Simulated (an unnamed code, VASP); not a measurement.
**Pt in VASP and in the unnamed code**

Contents of INCAR:

```
PREC = Accurate
ENCUT = 520
EDIFF = 1E-7
ISMEAR = 0
SIGMA = 0.15
LREAL = False
LASPH = True
NELM = 100
ALGO = Fast
ISIF = 2
LWAVE = False
LCHARG = False
GGA = PE
NBANDS = 17
```

KPOINTS

```
Automatic mesh
0
Gamma
  18 18 10
```

POSCAR

```
Pt
1.0
    2.6206126340      0.0000000000      0.0000000000
   -1.3103063170      2.7473101912      0.0000000000
    0.0000000000      0.0000000000      4.7813829983
Pt
2
Direct
    0.6666666667      0.3333333333      0.7500000000
    0.3333333333      0.6666666667      0.2500000000
```

Input for the unnamed code:

```yaml
crystal:
  lattice:
    - [2.620612634, 0.0, 0.0]
    - [-1.310306317, 2.7473101912, 0.0]
    - [0.0, 0.0, 4.7813829983]
  atoms:
    - { symbol: Pt, position: [0.6666666667, 0.3333333333, 0.75] }
    - { symbol: Pt, position: [0.3333333333, 0.6666666667, 0.25] }
basis:
  ecutwfc: 420
kpoints:
  mp_grid: { grid: [18, 18, 10] }
hamiltonian:
  xc: pbe
scf:
  occupations: { method: gaussian, width: 0.15 }
output:
  forces: true
  stress: true
  eigenvalues: true
```

Change from the starting cell: normal strain along x -0.0500, normal strain along y +0.1500.

Alike in both runs: task single point; functional PBE; k mesh 18 × 18 × 10; occupations gaussian, width 0.15 eV; no spin polarisation.

|  | VASP | unnamed code |
| --- | --- | --- |
| version | VASP 6.6.1 | unnamed code |
| potentials or method | VASP PAW PBE potentials, release 64 (Pt) | scalar-relativistic, plane waves, PAW |
| plane-wave cutoff (eV) | 520 | 420 |
| valence electrons in the cell | 20 | 36 |

|  | VASP | unnamed code | unnamed code less VASP |
| --- | --- | --- | --- |
| gap on the k mesh at the Fermi level (eV) | none | none | - |
| pressure (GPa) | -11.5 | -11.1 | +0.36 |
| traceless stress, the component that is largest in VASP (GPa) | 16.02 | 16.14 | +0.116 |
| rms of the force components (eV/Å) | 0.012 | 0.011 | -0.0012 |

Atom by atom the forces differ by 0.001 eV/Å (rms over components). A gap of «none» marks a metal or a gap that the smearing closes. VASP's potentials hold 20 valence electrons a cell and the unnamed code's 36, so a difference there can come from the potentials and not from the codes.

Spin-orbit coupling is off throughout.

How long it took:

- unnamed code: 7.5 s of wall time on 1 thread of an Intel Xeon 6975P-C (Granite Rapids), started by `dft run input.yaml --threads 1 --pin off --max-ram 2048MiB --backend cpu --events-out ev --progress --plain --runs-dir out`.

Each run was timed once on a host shared with other jobs, which can slow it. A run may also have computed things that aren't shown. The unnamed code was a development build.
